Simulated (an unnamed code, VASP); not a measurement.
## In2As3: VASP beside the unnamed code

```
In As
1.0
     4.48860    0.00676   -0.00274
    -2.23845    3.89662    0.00263
    -0.00999    0.00904   16.35641
In As
4 6
Direct
  0.33326 0.66541 0.08148
  0.33258 0.66477 0.58139
  0.66558 0.33326 0.41852
  0.66604 0.33394 0.91864
  0.99912 0.99923 0.49983
  0.99954 0.99973 0.99993
  0.33456 0.66880 0.24978
  0.33403 0.66716 0.74976
  0.66791 0.33466 0.25031
  0.66737 0.33304 0.75037
```

Change from the starting cell: cell x2, atoms moved at random (sigma 0.05 Å) and cell strained at random (1.5 %), then relaxed without symmetry.

Alike in both runs: functional PBE; k mesh 6 × 6 × 2; occupations gaussian, width 0.2 eV; no spin polarisation.

The unnamed code relaxed the structure, and its values are those at the end. VASP's run is a single point on that final structure, the one shown.

```csv
,VASP,unnamed code
version,VASP 6.6.1,unnamed code
potentials or method,"VASP PAW PBE potentials, release 64 (In_d, As)","scalar-relativistic, plane waves, PAW"
plane-wave cutoff (eV),520,420
valence electrons in the cell,82,142
```

```tsv
	VASP	unnamed code	unnamed code less VASP
gap on the k mesh at the Fermi level (eV)	none	none	-
pressure (GPa)	0.1	0.0	-0.06
rms of the force components (eV/Å)	0.005	0.004	-0.0011
```

A gap of «none» marks a metal or a gap that the smearing closes. The functional is the same, so the differences come from potentials, cutoffs and numerics. VASP's potentials hold 82 valence electrons a cell and the unnamed code's 142, so a difference there can come from the potentials and not from the codes.

Time and hardware:

- unnamed code: 6.4 min of wall time on 1 thread of an Intel Xeon 6975P-C (Granite Rapids), started by `dft run input.yaml --threads 1 --pin off --max-ram 2560MiB --backend cpu --events-out ev --progress --plain --runs-dir out`.

Each run was timed once on a host shared with other jobs, which can slow it. The unnamed code's time covers its whole relaxation, of 5 steps. The unnamed code was a development build.
